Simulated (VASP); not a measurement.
Wanted: the native input for a VASP 6.6.1 run.

* Task: single point
* Functional: PBE
* Potentials or basis: VASP PAW PBE potentials, release 64 (Ti_sv, Na_sv, F)
* Cutoff: 970 eV
* k mesh: 7 × 7 × 3
* Occupations: tetrahedron, width 0.1 eV
* Spin: no spin polarisation
* Hubbard terms: Ti d U = 3.24 eV
* Dipole correction: no
* k mesh for the DOS: 11 × 11 × 5
* Occupations for the DOS: tetrahedron
* Further INCAR settings: ALGO = Normal; EDIFF = 1e-06

The system is NaTiF2.

```xyz
4
Lattice="1.5530 2.6371 -0.0011 -1.5584 2.6402 0.0069 -1.5725 0.8878 6.1957" Properties=species:S:1:pos:R:3 pbc="T T T"
Ti   -1.5567    2.6413    0.0257
Na   -1.6080    4.3264    3.2063
F    -1.6309    2.5383    5.0348
F    -0.0481    3.5985    1.1419
```

One way to write it, as run:

POSCAR

```
NaTiF2
1.0
    1.5529880000      2.6370660000     -0.0010690000
   -1.5584230000      2.6402040000      0.0069460000
   -1.5724610000      0.8878210000      6.1957200000
Ti Na F
1 1 2
Direct
    0.0017990000      0.9975990000      0.0030320000
    0.4782790000      0.9872830000      0.5164720000
    0.2311600000      0.4574230000      0.8121520000
    0.7295780000      0.5724440000      0.1837850000
```

INCAR.step1

```
ALGO     = Normal         # electronic algorithm
EDIFF    = 1E-6           # SCF threshold, eV
ENCUT    = 970            # plane-wave cutoff, eV
GGA      = PE             # functional
GGA_COMPAT= F            
ISIF     = 2              # what is computed and relaxed
ISMEAR   = -5             # smearing method
LASPH    = T              # aspherical terms in the spheres
LCHARG   = T              # write CHGCAR
LDAU     = T              # DFT+U
LDAUJ    = 0 0 0        
LDAUL    = 2 -1 -1        # shell
LDAUPRINT= 1            
LDAUTYPE = 2            
LDAUU    = 3.24 0 0       # U, eV
LMAXMIX  = 4              # l up to which the mixer works
LORBIT   = 11             # projections on sites
LREAL    = F              # projectors in reciprocal space
LWAVE    = F              # write WAVECAR
NBANDS   = 26             # bands
NEDOS    = 2001           # points of the DOS
NELM     = 200            # most SCF steps
PREC     = Accurate       # precision mode
SIGMA    = 0.1            # smearing width, eV
```

KPOINTS.step1

```
k-points
0
Gamma
  7 7 3
```

INCAR.step2

```
ALGO     = Normal         # electronic algorithm
EDIFF    = 1E-6           # SCF threshold, eV
ENCUT    = 970            # plane-wave cutoff, eV
GGA      = PE             # functional
GGA_COMPAT= F            
ICHARG   = 11             # starting density
ISIF     = 2              # what is computed and relaxed
ISMEAR   = -5             # smearing method
LASPH    = T              # aspherical terms in the spheres
LCHARG   = F              # write CHGCAR
LDAU     = T              # DFT+U
LDAUJ    = 0 0 0        
LDAUL    = 2 -1 -1        # shell
LDAUPRINT= 1            
LDAUTYPE = 2            
LDAUU    = 3.24 0 0       # U, eV
LMAXMIX  = 4              # l up to which the mixer works
LORBIT   = 11             # projections on sites
LREAL    = F              # projectors in reciprocal space
LWAVE    = F              # write WAVECAR
NEDOS    = 1001           # points of the DOS
NELM     = 200            # most SCF steps
PREC     = Accurate       # precision mode
SIGMA    = 0.1            # smearing width, eV
```

KPOINTS.step2

```
k-points
0
Gamma
  11 11 5
```

Potentials or basis: VASP PAW PBE potentials, release 64 (Ti_sv, Na_sv, F).

Launch:

```console
$ cat potpaw_PBE.64/Ti_sv/POTCAR potpaw_PBE.64/Na_sv/POTCAR potpaw_PBE.64/F/POTCAR > POTCAR
$ cp INCAR.step1 INCAR
$ cp KPOINTS.step1 KPOINTS
$ mpirun -np 1 vasp_std > vasp.out
$ cp INCAR.step2 INCAR
$ cp KPOINTS.step2 KPOINTS
$ mpirun -np 1 vasp_std > vasp.out
```

Results of the run:

```
Valence electrons inside the program's atomic spheres : Ti 10.24; Na 7.55; F 6.12, 6.13
```

Caveat: an odd number of electrons without spin polarisation forces a metal; a magnetic or distorted state may lie lower; U without spin polarisation on a metal has little footing.

Run time: 15 min on 1 thread of Intel(R) Xeon(R) Platinum 8488C (Sapphire Rapids), with other jobs on the host, peak memory 0.87 GiB.
